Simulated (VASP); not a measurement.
# V (Im-3m) in VASP: further runs, part 2 of 2

VASP 6.6.1. The steps go on from the part before.

## Step 4: Relaxation of cell and atoms, PBEsol, collinear spin, ferromagnetic start, target pressure 5 GPa, at which the enthalpy is minimised

Input file INCAR:

```
PREC = Accurate
ENCUT = 600
EDIFF = 1E-7
ISMEAR = -1
SIGMA = 0.05
LREAL = F
LASPH = T
NELM = 150
ALGO = Normal
ISIF = 3
LWAVE = F
LCHARG = F
ISPIN = 2
MAGMOM = 2
LORBIT = 11
LMAXMIX = 4
GGA = PS
IBRION = 2
NSW = 60
EDIFFG = -0.01
PSTRESS = 50.0
```

Input file KPOINTS:

```
Automatic mesh
0
Gamma
  12 12 12
```

Input file POSCAR:

```
V
1.0
   -1.5143500000      1.5143500000      1.5143500000
    1.5143500000     -1.5143500000      1.5143500000
    1.5143500000      1.5143500000     -1.5143500000
V
1
Direct
    0.0000000000      0.0000000000      0.0000000000
```

Run with:

```
cat potpaw_PBE.64/V_sv/POTCAR > POTCAR
mpirun -np 1 vasp_std > vasp.out
```

Wall time 30 s (1 thread of Intel Xeon 6975P-C (Granite Rapids), shared host); peak memory 0.17 GiB.

It converged, with:

- Free energy: -9.6328 eV
- Relaxed volume: 12.63 Å³/atom
- Relaxed cell: a = 2.541 Å, b = 2.541 Å, c = 2.541 Å, α = 109.47°, β = 109.47°, γ = 109.47°
- Space group after relaxing (to 0.1 Å): Im-3m (No. 229)
- Energy change on relaxing (the run minimises the enthalpy): -32.4 meV/atom
- Ionic steps: 4
- Pressure after relaxing: 4.9 GPa
- Net moment: 0.00 μB per cell
- Valence electrons inside the program's atomic spheres: V 11.78

The path:
| step | energy change (eV) | largest force (eV/Å) | pressure (GPa) | volume (Å³) |
| --- | --- | --- | --- | --- |
| 1 | 0.0000 | 0.0000 | -11.93 | 13.89 |
| 2 | 0.1526 | 0.0000 | 38.30 | 11.14 |
| 3 | -0.0332 | 0.0000 | 4.47 | 12.66 |
| 4 | -0.0324 | 0.0000 | 4.93 | 12.63 |

Final structure:
```
CELL_PARAMETERS angstrom
-1.46711 1.46711 1.46711
1.46711 -1.46711 1.46711
1.46711 1.46711 -1.46711
ATOMIC_POSITIONS crystal
V 0.00000 0.00000 0.00000
```

Levels at points of the mesh, in eV from the Fermi level:
Spin up:
| k point | band 2 | band 3 | band 4 | band 5 | band 6 | band 7 | band 8 | band 9 | band 10 | band 11 |
| --- | --- | --- | --- | --- | --- | --- | --- | --- | --- | --- |
| (0.00, 0.00, 0.00) | -36.67 | -36.67 | -36.67 | -6.73 | 0.43 | 0.43 | 0.43 | 2.61 | 2.61 | 20.99 |
| (0.50, 0.00, 0.00) | -37.79 | -37.02 | -36.68 | -3.41 | -1.26 | 1.90 | 2.63 | 3.02 | 4.52 | 11.02 |
| (0.50, 0.50, 0.50) | -37.43 | -37.43 | -37.43 | -3.31 | -3.31 | 4.08 | 4.08 | 4.08 | 10.80 | 10.80 |
Spin down:
```
           k point  band 2  band 3  band 4  band 5  band 6  band 7  band 8  band 9  band 10  band 11
(0.00, 0.00, 0.00)  -36.67  -36.67  -36.67   -6.73    0.43    0.43    0.43    2.61     2.61    20.99
(0.50, 0.00, 0.00)  -37.79  -37.02  -36.68   -3.41   -1.26    1.90    2.63    3.02     4.52    11.02
(0.50, 0.50, 0.50)  -37.43  -37.43  -37.43   -3.31   -3.31    4.08    4.08    4.08    10.80    10.80
```

Caveat: the cell is relaxed towards a set pressure, so the run minimises the enthalpy, not the energy; the moments typed at the start vanished in this run; the PAW data sets were made with another functional, which shifts forces and pressure a little.

## Step 5: Relaxation of cell and atoms, PBEsol, collinear spin, ferromagnetic start, target pressure 10 GPa, at which the enthalpy is minimised

Input file INCAR:

```
SYSTEM = V
PREC = Accurate ; ENCUT = 600
EDIFF = 1E-7 ; ISMEAR = -1
SIGMA = 0.05 ; LREAL = .FALSE.
LASPH = .TRUE. ; NELM = 150
ALGO = Normal ; ISIF = 3
LWAVE = .FALSE. ; LCHARG = .FALSE.
ISPIN = 2 ; MAGMOM = 2
LORBIT = 11 ; LMAXMIX = 4
GGA = PS ; IBRION = 2
NSW = 60 ; EDIFFG = -0.01
PSTRESS = 100.0
```

Input file KPOINTS:

```
regular mesh
0
G
  12 12 12
  0 0 0
```

POSCAR is that of step 4.

Run with:

```
cat potpaw_PBE.64/V_sv/POTCAR > POTCAR
mpirun -np 1 vasp_std > vasp.out
```

It took 46 s on 1 thread of Intel Xeon 6975P-C (Granite Rapids), shared host; peak memory 0.17 GiB.

It converged, with:

```yaml
Free_energy: -9.6193 eV
Relaxed_volume: 12.34 Å³/atom
Relaxed_cell: a = 2.521 Å, b = 2.521 Å, c = 2.521 Å, α = 109.47°, β = 109.47°, γ = 109.47°
Space_group_after_relaxing_to_0.1_Å: Im-3m (No. 229)
Energy_change_on_relaxing_the_run_minimises_the_enthalpy: -18.9 meV/atom
Ionic_steps: 7
Pressure_after_relaxing: 10.0 GPa
Net_moment: 0.00 μB per cell
Valence_electrons_inside_the_program's_atomic_spheres: V 11.83
```

Step by step:
| step | energy change (eV) | largest force (eV/Å) | pressure (GPa) | volume (Å³) |
| --- | --- | --- | --- | --- |
| 1 | 0.0000 | 0.0000 | -11.93 | 13.89 |
| 2 | 0.3852 | 0.0000 | 64.35 | 10.41 |
| 3 | -0.0225 | 0.0000 | 8.87 | 12.40 |
| 4 | -0.0195 | 0.0000 | 9.81 | 12.35 |
| 5 | -0.0177 | 0.0000 | 10.35 | 12.32 |
| 6 | -0.0203 | 0.0000 | 9.56 | 12.36 |
| 7 | -0.0189 | 0.0000 | 10.00 | 12.34 |

Final structure:
```
CELL_PARAMETERS angstrom
-1.45574 1.45574 1.45574
1.45574 -1.45574 1.45574
1.45574 1.45574 -1.45574
ATOMIC_POSITIONS crystal
V 0.00000 0.00000 0.00000
```

Levels at points of the mesh, in eV from the Fermi level:
Spin up:
| k point | band 2 | band 3 | band 4 | band 5 | band 6 | band 7 | band 8 | band 9 | band 10 | band 11 |
| --- | --- | --- | --- | --- | --- | --- | --- | --- | --- | --- |
| (0.00, 0.00, 0.00) | -36.60 | -36.60 | -36.60 | -6.77 | 0.43 | 0.43 | 0.43 | 2.67 | 2.67 | 21.16 |
| (0.50, 0.00, 0.00) | -37.80 | -36.97 | -36.62 | -3.50 | -1.31 | 1.99 | 2.70 | 3.10 | 4.65 | 11.33 |
| (0.50, 0.50, 0.50) | -37.41 | -37.41 | -37.41 | -3.44 | -3.44 | 4.20 | 4.20 | 4.20 | 11.04 | 11.04 |
Spin down:
| k point | band 2 | band 3 | band 4 | band 5 | band 6 | band 7 | band 8 | band 9 | band 10 | band 11 |
| --- | --- | --- | --- | --- | --- | --- | --- | --- | --- | --- |
| (0.00, 0.00, 0.00) | -36.60 | -36.60 | -36.60 | -6.77 | 0.43 | 0.43 | 0.43 | 2.67 | 2.67 | 21.16 |
| (0.50, 0.00, 0.00) | -37.80 | -36.97 | -36.62 | -3.50 | -1.31 | 1.99 | 2.70 | 3.10 | 4.65 | 11.33 |
| (0.50, 0.50, 0.50) | -37.41 | -37.41 | -37.41 | -3.44 | -3.44 | 4.20 | 4.20 | 4.20 | 11.04 | 11.04 |

Caveat: the cell is relaxed towards a set pressure, so the run minimises the enthalpy, not the energy; the moments typed at the start vanished in this run; the PAW data sets were made with another functional, which shifts forces and pressure a little.

## Step 6: The runs side by side

| cell | gap on the mesh (eV) | pressure (GPa) | moment (μB) |
| --- | --- | --- | --- |
| relaxed | none | 0.1 | 0.00 |
| relaxed to 2 GPa | none | 2.0 | 0.00 |
| relaxed to 5 GPa | none | 4.9 | 0.00 |
| relaxed to 10 GPa | none | 10.0 | 0.00 |

Alike in all rows: task relaxation of cell and atoms; level PBEsol; potentials or basis VASP PAW PBE potentials, release 64 (V_sv); spin collinear, ferromagnetic start; k mesh 12 × 12 × 12; cutoff (eV) 600; smearing fermi-dirac 0.05 eV.

Caveats: the moments typed at the start vanished in this run; the PAW data sets were made with another functional, which shifts forces and pressure a little; the cell is relaxed towards a set pressure, so the run minimises the enthalpy, not the energy (at least some runs).

Absolute energies hang on the potentials; compare differences alone.
